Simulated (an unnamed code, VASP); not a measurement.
C21O in VASP and in the unnamed code

File INCAR:

```
PREC     = Accurate       # precision mode
ENCUT    = 520            # plane-wave cutoff, eV
EDIFF    = 1E-6           # SCF threshold, eV
ISMEAR   = 0              # smearing method
SIGMA    = 0.05           # smearing width, eV
LREAL    = Auto         
LASPH    = True           # aspherical terms in the spheres
NELM     = 100            # most SCF steps
ALGO     = Normal         # electronic algorithm
ISIF     = 2              # what is computed and relaxed
LWAVE    = False          # write WAVECAR
LCHARG   = True           # write CHGCAR
LDIPOL   = True         
IDIPOL   = 3            
DIPOL    = 0.5 0.5 0.296
GGA      = PE             # functional
IVDW     = 12             # dispersion correction
LELF     = True           # ELF
LVHAR    = True         
LVACPOTAV= True         
NBANDS   = 62             # bands
```

KPOINTS

```
regular mesh
0
Gamma
  5 8 1
```

The input POSCAR:

```
C21O
1.0
    5.0304222913      0.0000000000      0.0000000000
    0.0000000000      3.5570457144      0.0000000000
    0.0000000000      0.0000000000     23.8251416051
C O
21 1
Direct
    0.2500000000      0.0000000000      0.1678898731
    0.7500000000      0.0000000000      0.1678898731
    0.0000000000      0.2500000000      0.1678898731
    0.5000000000      0.2500000000      0.1678898731
    0.0000000000      0.5000000000      0.2206746831
    0.5000000000      0.5000000000      0.2206746831
    0.2500000000      0.7500000000      0.2206746831
    0.7500000000      0.7500000000      0.2206746831
    0.2500000000      0.0023818432      0.2733210081
    0.7500000000      0.0023818432      0.2733210081
    0.0000000000      0.2476181568      0.2733210081
    0.5000000000      0.2476181568      0.2733210081
    0.0000000000      0.5094747646      0.3275705903
    0.5000000000      0.5094747646      0.3275705903
    0.2500000000      0.7405252354      0.3275705903
    0.7500000000      0.7405252354      0.3275705903
    0.2500000000      0.0286707501      0.3725115994
    0.7500000000      0.0286707501      0.3725115994
    0.0000000000      0.2213292499      0.3725115994
    0.5000000000      0.2213292499      0.3725115994
    0.3750000000      0.5286707501      0.5550918364
    0.3750000000      0.5286707501      0.5068234979
```

Input for the unnamed code:

```yaml
crystal:
  lattice:
    - [5.0304222913, 0.0, 0.0]
    - [0.0, 3.5570457144, 0.0]
    - [0.0, 0.0, 23.8251416051]
  atoms:
    - { symbol: C, position: [0.25, 0.0, 0.1678898731] }
    - { symbol: C, position: [0.75, 0.0, 0.1678898731] }
    - { symbol: C, position: [0.0, 0.25, 0.1678898731] }
    - { symbol: C, position: [0.5, 0.25, 0.1678898731] }
    - { symbol: C, position: [0.0, 0.5, 0.2206746831] }
    - { symbol: C, position: [0.5, 0.5, 0.2206746831] }
    - { symbol: C, position: [0.25, 0.75, 0.2206746831] }
    - { symbol: C, position: [0.75, 0.75, 0.2206746831] }
    - { symbol: C, position: [0.25, 0.0023818432, 0.2733210081] }
    - { symbol: C, position: [0.75, 0.0023818432, 0.2733210081] }
    - { symbol: C, position: [0.0, 0.2476181568, 0.2733210081] }
    - { symbol: C, position: [0.5, 0.2476181568, 0.2733210081] }
    - { symbol: C, position: [0.0, 0.5094747646, 0.3275705903] }
    - { symbol: C, position: [0.5, 0.5094747646, 0.3275705903] }
    - { symbol: C, position: [0.25, 0.7405252354, 0.3275705903] }
    - { symbol: C, position: [0.75, 0.7405252354, 0.3275705903] }
    - { symbol: C, position: [0.25, 0.0286707501, 0.3725115994] }
    - { symbol: C, position: [0.75, 0.0286707501, 0.3725115994] }
    - { symbol: C, position: [0.0, 0.2213292499, 0.3725115994] }
    - { symbol: C, position: [0.5, 0.2213292499, 0.3725115994] }
    - { symbol: O, position: [0.375, 0.5286707501, 0.5068234979] }
    - { symbol: C, position: [0.375, 0.5286707501, 0.5550918364] }
basis:
  ecutwfc: 420
kpoints:
  mp_grid: { grid: [5, 8, 1] }
hamiltonian:
  xc: pbe
  pseudopotentials: { kind: paw, paw: { folder: soft_1 } }
  dispersion: d3bj
scf:
  occupations: { method: gaussian, width: 0.05 }
output:
  forces: true
  eigenvalues: true
efield:
  axis: 3
  dipole_correction: true
  ramp_width: 0.04
```

Alike in both runs: task single point; functional PBE; dispersion D3(BJ); k mesh 5 × 8 × 1; occupations gaussian, width 0.05 eV; no spin polarisation.

```csv
,VASP,unnamed code
version,VASP 6.6.1,unnamed code
potentials or method,"VASP PAW PBE potentials, release 64 (C, O)","scalar-relativistic, plane waves, PAW"
plane-wave cutoff (eV),520,420
valence electrons in the cell,90,90
```

|  | VASP | unnamed code | unnamed code less VASP |
| --- | --- | --- | --- |
| gap on the k mesh at the Fermi level (eV) | none | none | - |
| rms of the force components (eV/Å) | 1.138 | 1.166 | +0.0283 |
| work function, face that differs most (eV) | 5.65 | 5.69 | +0.041 |

A gap of «none» marks a metal or a gap that the smearing closes.

Noted on VASP's run: the standard files for N, O and F lose accuracy on very short bonds.

Run times:

- unnamed code: 36 s of wall time on 2 threads of an Arm Neoverse V2, started by `dft run input.yaml --threads 2 --pin off --max-ram 6144MiB --backend cpu --events-out ev --progress --plain --runs-dir out`.

Each time is that of a single run on a host shared with other jobs, which can slow it. A run may also have computed things that aren't shown. The unnamed code was a development build.
